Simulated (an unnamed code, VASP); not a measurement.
## GaN in VASP and in the unnamed code

```
Ga N
1.0
     3.20666    0.00000    0.00000
    -1.60333    2.77705    0.00000
     0.00000    0.00000   17.50000
Ga N
2 2
Direct
  0.33333 0.66667 0.25714
  0.33333 0.66667 0.56000
  0.66667 0.33333 0.25714
  0.00000 0.00000 0.56000
```

Alike in both runs: task single point; functional PBE; dispersion D3(BJ); k mesh 9 × 9 × 1; occupations gaussian, width 0.05 eV; no spin polarisation.

```csv
,VASP,unnamed code
version,VASP 6.6.1,unnamed code
potentials or method,"VASP PAW PBE potentials, release 64 (Ga_d, N)","scalar-relativistic, plane waves, PAW"
plane-wave cutoff (eV),520,420
valence electrons in the cell,36,36
```

The unnamed code gave:

| Item | Value |
| --- | --- |
| gap on the k mesh at the Fermi level (eV) | 2.00 |
| least direct gap on the mesh (eV) | 2.28 |
| rms of the force components (eV/Å) | 0.013 |

What did VASP give for the same quantities?

gap on the k mesh at the Fermi level (eV): 2.00; least direct gap on the mesh (eV): 2.30; rms of the force components (eV/Å): 0.013.

Cost of the runs:

|  | VASP | unnamed code |
| --- | --- | --- |
| wall time | not given | 2.1 s |
| run on | 1 core | 1 thread |
| processor | Intel Xeon (Emerald Rapids) | Intel Xeon 6975P-C (Granite Rapids) |
| launch command | `mpirun -np 1 vasp_std > vasp.out` | `dft run input.yaml --threads 1 --pin off --max-ram 3072MiB --backend cpu --events-out ev --progress --plain --runs-dir out` |

Each run was timed once on a host shared with other jobs, which can slow it. A time includes anything else that the run computed. The unnamed code was a development build. These times show the scale of the cost.
